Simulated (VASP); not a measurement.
# GaAs in VASP: settings compared

The runs below take GaAs through single point, with PBE, r2SCAN.

Program: VASP 6.6.1. These are calculated values, not measurements. Logs are shortened: lines on timing, memory, paths and dates and some standing lists are left out, and cuts for length are marked.

## (1) The cell of the first run

It takes space group Imm2 (No. 44, orthorhombic). Conventional cell: a = 3.946 Å, b = 4.067 Å, c = 5.666 Å, α = 90.00°, β = 90.00°, γ = 90.00°. Ga (site symmetry mm2) has 4 As at 2.44 to 2.47 Å within 3.2 Å. As (site symmetry mm2) has 4 Ga at 2.44 to 2.47 Å within 3.2 Å.

## (2) Single point, PBE (shear xy strain -3.0%)

INCAR reads:

```
SYSTEM = GaAs
  PREC = Accurate
  ENCUT = 520
  EDIFF = 1E-6
  ISMEAR = -1
  SIGMA = 0.02
  LREAL = .False.
  LASPH = .True.
  NELM = 60
  ALGO = Normal
  ISIF = 2
  LWAVE = .False.
  LCHARG = .False.
  GGA = PE
  NBANDS = 16
```

KPOINTS reads:

```
regular mesh
0
Gamma
  8 8 8
  0 0 0
```

POSCAR reads:

```
GaAs
1.0
   -0.0424962764      2.8330850953      2.8330850953
    2.8330850953     -0.0424962764      2.8330850953
    2.7905888188      2.7905888188      0.0000000000
Ga As
1 1
Direct
   -0.0019506733     -0.0019506733      0.0019506733
    0.2519506733      0.2519506733      0.2480493267
```

Potentials or basis: VASP PAW PBE potentials, release 64 (Ga_d, As).

Run with:

```bash
$ cat potpaw_PBE.64/Ga_d/POTCAR potpaw_PBE.64/As/POTCAR > POTCAR
$ mpirun -np 1 vasp_std > vasp.out
```

OUTCAR:

```text
SYSTEM = GaAs
   PREC = Accurate
   ENCUT = 520
   EDIFF = 1E-6
   ISMEAR = -1
   LREAL = .False.
   LASPH = .True.
   NELM = 60
   ISIF = 2
   GGA = PE

 ion  position               nearest neighbor table
   1  0.998  0.998  0.002-   2 2.44   2 2.44   2 2.47   2 2.47
   2  0.252  0.252  0.248-   1 2.44   1 2.44   1 2.47   1 2.47

  LATTYP: Found a body centered orthorhombic cell.
 ALAT       =     3.9464885546
 B/A-ratio  =     1.0304568528
 C/A-ratio  =     1.4357498096

  Lattice vectors:

 A1 = (   0.0424962764,  -2.8330850953,  -2.8330850953)
 A2 = (  -0.0424962765,   2.8330850952,  -2.8330850953)
 A3 = (   2.8330850953,  -0.0424962764,   2.8330850953)

Analysis of symmetry for initial positions (statically):
=====================================================================
 Subroutine PRICEL returns:
 Original cell was already a primitive cell.

 Routine SETGRP: Setting up the symmetry group for a
 body centered orthorhombic supercell.

 Subroutine GETGRP returns: Found  4 space group operations
 (whereof  4 operations were pure point group operations)
 out of a pool of  8 trial point group operations.

The static configuration has the point symmetry C_2v.

Analysis of symmetry for dynamics (positions and initial velocities):
=====================================================================
 Subroutine PRICEL returns:
 Original cell was already a primitive cell.

 Routine SETGRP: Setting up the symmetry group for a
 body centered orthorhombic supercell.

 Subroutine GETGRP returns: Found  4 space group operations
 (whereof  4 operations were pure point group operations)
 out of a pool of  8 trial point group operations.

The dynamic configuration has the point symmetry C_2v.

 Subroutine INISYM returns: Found  4 space group operations
 (whereof  4 operations are pure point group operations),
 and found     1 'primitive' translations

----------------------------------------------------------------------------------------

                                     Primitive cell

  volume of cell :      45.4686

  direct lattice vectors                    reciprocal lattice vectors
    -0.042496276  2.833085095  2.833085095    -0.173877883  0.173877883  0.176486051
     2.833085095 -0.042496276  2.833085095     0.173877883 -0.173877883  0.176486051
     2.790588819  2.790588819  0.000000000     0.179173656  0.179173656 -0.176486051

  length of vectors
[... 80 lines left out ...]
   ENCUT  =  520.0 eV  38.22 Ry    6.18 a.u.   7.45  7.45  7.34*2*pi/ulx,y,z
   NELM   =     60;   NELMIN=  2; NELMDL= -5     # of ELM steps
   EDIFF  = 0.1E-05   stopping-criterion for ELM
   LREAL  =      F    real-space projection
   EDIFFG = 0.1E-04   stopping-criterion for IOM
   NSW    =      0    number of steps for IOM
   IBRION =     -1    ionic relax: 0-MD 1-quasi-New 2-CG
   NFREE  =      0    steps in history (QN), initial steepest desc. (CG)
   ISIF   =      2    stress and relaxation
   ISYM   =      2    0-nonsym 1-usesym 2-fastsym
   POTIM  = 0.5000    time-step for ionic-motion
   TEBEG  =    0.0;   TEEND  =   0.0 temperature during run
   PSTRESS=    0.0 pullay stress
   NELECT =      18.0000    total number of electrons
   NUPDOWN=      -1.0000    fix difference up-down
   EMIN   =  10.00;   EMAX   =-10.00  energy-range for DOS
   EFERMI =   0.00;   METHOD = LEGACY
   ISMEAR =    -1;   SIGMA  =   0.02  broadening in eV -4-tet -1-fermi 0-gaus
   EFERMI_NEDOS =   21; number of points for ismear=-14 and -15
   IALGO  =     38    algorithm
   IMIX   =      4    mixing-type and parameters
     AMIX     =   0.40;   BMIX     =  1.00
     AMIX_MAG =   1.60;   BMIX_MAG =  1.00
  volume/ion in A,a.u.               =      22.73       153.42
  Fermi-wavevector in a.u.,A,eV,Ry     =   1.202067  2.271577 19.659939  1.444965
  Thomas-Fermi vector in A             =   2.337858
   LORBIT       =      0    0 simple, 1 ext, 2 COOP (PROOUT), +10 PAW based schemes
   GGA     = PE    functional components
   LHFCALC =     F    Hartree Fock is set to
   AEXX    =    0.0000 exact exchange contribution
   IVDW    =     0    specifies the selected vdW correction
   LEPSILON=     F    determine dielectric tensor
   LRPA    =     F    only Hartree local field effects (RPA)
 non-spin polarized calculation
  energy-cutoff  :      520.00
  volume of cell :       45.47
 maximum number of plane-waves:      1252
 NGX is ok and might be reduce to    30
   NGX = 15   NGY = 15   NGZ = 15

 number of electron      17.9999996 magnetization

 Free energy of the ion-electron system (eV)
  ---------------------------------------------------
  ext. energy  EPLUGINS =         0.00000000
  ---------------------------------------------------
  free energy    TOTEN  =        -8.24592962 eV

  energy without entropy =       -8.24592934  energy(sigma->0) =       -8.24592948

 E-fermi :   4.1603     XC(G=0):  -9.5594

 val. band max:        3.9885807381   @ k =   0.0000   0.0000   0.0000
 cond. band min:       4.3320775883   @ k =   0.0000   0.0000   0.0000
 fundamental gap:      0.3434968502
 Fermi energy:         4.1603432742

 k-point     1 :       0.0000    0.0000    0.0000
  band No.  band energies     occupation
      1     -10.9251      2.00000
      2     -10.9249      2.00000
      3     -10.9244      2.00000
      4     -10.8474      2.00000
      5     -10.8472      2.00000
      6      -8.8062      2.00000
[... 433 lines left out ...]
      3     -10.9104      2.00000
      4     -10.8522      2.00000
      5     -10.8441      2.00000
      6      -8.1800      2.00000
[... 8 lines left out ...]
     15      13.9274      0.00000
     16      14.0875      0.00000

 [... further k-points ...]

------------------------ aborting loop because EDIFF is reached ----------------------------------------

  FORCE on cell =-STRESS in cart. coord.  units (eV):
  Direction    XX          YY          ZZ          XY          YZ          ZX
  --------------------------------------------------------------------------------------
  -------------------------------------------------------------------------------------
  Total        0.8530467      0.8530467      0.8384867      0.4833254      0.0000000      0.0000000
  in kB       30.0588425     30.0588425     29.5457920     17.0309583      0.0000000      0.0000000
  external PRESSURE =      29.8878257 kB  Pullay stress =       0.0000000 kB

 VOLUME and BASIS-vectors are now :
 -----------------------------------------------------------------------------
  energy-cutoff  :      520.00
  volume of cell :       45.47
      direct lattice vectors                 reciprocal lattice vectors
    -0.042496276  2.833085095  2.833085095    -0.173877883  0.173877883  0.176486051
     2.833085095 -0.042496276  2.833085095     0.173877883 -0.173877883  0.176486051
     2.790588819  2.790588819  0.000000000     0.179173656  0.179173656 -0.176486051

 POSITION                                       TOTAL-FORCE (eV/Angst)
 -----------------------------------------------------------------------------------
      2.79059      2.79059      5.65512        -0.000000     -0.000000     -0.022963
      1.39529      1.39529      1.42760         0.000000      0.000000      0.022963
 -----------------------------------------------------------------------------------
    total drift:                                0.000002      0.000002     -0.000118

  FREE ENERGIE OF THE ION-ELECTRON SYSTEM (eV)
  ---------------------------------------------------
  free  energy   TOTEN  =        -8.2459296222 eV

  energy  without entropy=       -8.2459293426  energy(sigma->0) =       -8.24592948
```

stdout:

```text
POSCAR found type information on POSCAR GaAs
 POSCAR found :  2 types and       2 ions
 scaLAPACK will be used
 LDA part: xc-table for (Slater+PW92), standard interpolation
 POSCAR, INCAR and KPOINTS ok, starting setup
 FFT: planning ... GRIDC
 FFT: planning ... GRID_SOFT
 FFT: planning ... GRID
 WAVECAR not read
 entering main loop
```

It took 34 s on 1 thread of Intel Xeon 6975P-C (Granite Rapids), shared host; peak memory 0.21 GiB.

Results:

* Free energy: -8.2459 eV
* Pressure: 3.0 GPa
* Largest force: 0.023 eV/Å
* Band gap on the k mesh: 0.34 eV, direct

Forces on the atoms (eV/Å):
```
Ga   0.000  0.000 -0.023
As   0.000  0.000  0.023
```

Stress tensor (GPa, compression positive):
```
3.01 1.70 0.00
1.70 3.01 0.00
0.00 0.00 2.95
```

Levels at points of the mesh, in eV from the valence-band top:
```tsv
k point	band 5	band 6	band 7	band 8	band 9	band 10	band 11	band 12	band 13	band 14
(0.00, 0.00, 0.00)	-14.84	-12.79	-0.22	-0.13	0.00	0.34	3.45	3.64	3.78	7.46
(0.50, 0.00, 0.00)	-14.83	-11.11	-6.74	-1.22	-1.13	1.01	4.54	4.64	7.71	10.12
(0.50, 0.50, 0.00)	-14.82	-10.32	-6.90	-2.94	-2.59	1.20	1.71	9.93	10.07	10.81
(0.00, 0.00, 0.50)	-14.83	-10.99	-6.69	-1.36	-1.28	0.72	4.40	4.49	7.55	10.30
(0.50, 0.00, 0.50)	-14.82	-10.32	-6.90	-2.77	-2.77	1.36	1.54	9.88	9.96	10.91
```

Caveat: the cell differs from its parent crystal (shear xy strain -3.0%). A k mesh can miss the band edges.

(Continued in part 2 of 2.)
